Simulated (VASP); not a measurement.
A run of VASP 6.6.1 is set up as follows.

File INCAR:

```
SYSTEM = Ga3SbN2
  ALGO = Normal
  EDIFF = 1E-6
  ENCUT = 700
  GGA = PE
  GGA_COMPAT = .FALSE.
  ISIF = 2
  ISMEAR = 0
  LASPH = .TRUE.
  LCHARG = .TRUE.
  LELF = .TRUE.
  LREAL = .FALSE.
  LVHAR = .TRUE.
  LWAVE = .FALSE.
  NBANDS = 41
  NELM = 120
  PREC = Accurate
  SIGMA = 0.1
```

Contents of KPOINTS:

```
k-points
0
G
  12 12 6
  0 0 0
```

POSCAR

```
Ga3SbN2
1.0
    5.2802614489      0.0000000000      0.0000000000
   -2.6401307245      4.5728405534      0.0000000000
    0.0000000000      0.0000000000      6.6231730421
Ga Sb N
3 1 2
Direct
    0.5000000000      0.0000000000      0.0000000000
    0.0000000000      0.5000000000      0.0000000000
    0.5000000000      0.5000000000      0.0000000000
    0.0000000000      0.0000000000      0.5000000000
    0.0000000000      0.0000000000      0.2071461294
    0.0000000000      0.0000000000      0.7928538706
```

Potentials or basis: VASP PAW PBE potentials, release 64 (Ga_d, Sb_d_GW, N).

Launch:

```sh
$ cat potpaw_PBE.64/Ga_d/POTCAR potpaw_PBE.64/Sb_d_GW/POTCAR potpaw_PBE.64/N/POTCAR > POTCAR
$ mpirun -np 1 vasp_std > vasp.out
```

**Question.** Estimate the band gap on the k mesh.

**Answer.** Zero (bands 32 and 33 overlap by 2.34 eV).

**Question.** Predict the largest force.

**Answer.** 0.052 eV/Å.

**Question.** Predict the pressure.

**Answer.** 0.0 GPa.

Forces in eV/Å, atoms in the order of the input:
```
Ga   0.000  0.000  0.000
Ga   0.000  0.000  0.000
Ga   0.000  0.000  0.000
Sb   0.000  0.000  0.000
N    0.000  0.000 -0.052
N    0.000  0.000  0.052
```

Caveat: spin-orbit coupling is left out, which moves the levels of the heavy elements.

The PBE single point behind this (6 atoms in its input) needed 8.6 min (wall time) on one MPI rank of Intel Xeon 6975P-C (Granite Rapids). The host was shared with other jobs, which can slow a run.
